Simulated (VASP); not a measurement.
The system is NbCu.

```
Nb Cu
1.0
     0.00000    2.56221    2.56221
     2.56221    0.00000    2.56221
     2.56221    2.56221    0.00000
Nb Cu
1 1
Direct
  0.00000 0.00000 0.00000
  0.50000 0.50000 0.50000
```

```yaml
Program: VASP 6.6.1
Task: relaxation of cell and atoms
Functional: r2SCAN
Potentials_or_basis: VASP PAW PBE potentials, release 64 (Nb_sv, Cu)
Cutoff: 600 eV
k_mesh: 9 × 9 × 9
Occupations: fermi-dirac, width 0.05 eV
Spin: no spin polarisation
```

At the start: pressure -3.0 GPa; volume 16.82 Å³/atom.

Q: How do energy, volume and symmetry change on relaxing?

A: Over 3 steps the energy falls by 3.2 meV/atom and the volume is 16.48 Å³/atom (-2.0 %); space group Fm-3m (No. 225, to 0.1 Å) before and after.

Step by step:
| step | energy change (eV) | largest force (eV/Å) | pressure (GPa) | volume (Å³) |
| --- | --- | --- | --- | --- |
| 1 | 0.0000 | 0.0000 | -2.98 | 33.64 |
| 2 | 0.0041 | 0.0000 | 4.19 | 32.14 |
| 3 | -0.0064 | 0.0000 | -0.04 | 32.97 |

Final structure:
```yaml
crystal:
  lattice:
    - [0.00000, 2.54504, 2.54504]
    - [2.54504, 0.00000, 2.54504]
    - [2.54504, 2.54504, 0.00000]
  atoms:
    - { symbol: Nb, position: [0.00000, 0.00000, 0.00000] }
    - { symbol: Cu, position: [0.50000, 0.50000, 0.50000] }
```

Caveat: the PAW data sets were made with another functional, which shifts forces and pressure a little.

The r2SCAN cell relaxation behind this (2 atoms in its input) took 2.7 min on one MPI rank of AMD EPYC 9R45 (Zen 5). The command was `mpirun -np 1 vasp_std > vasp.out`. The host was shared with other jobs.
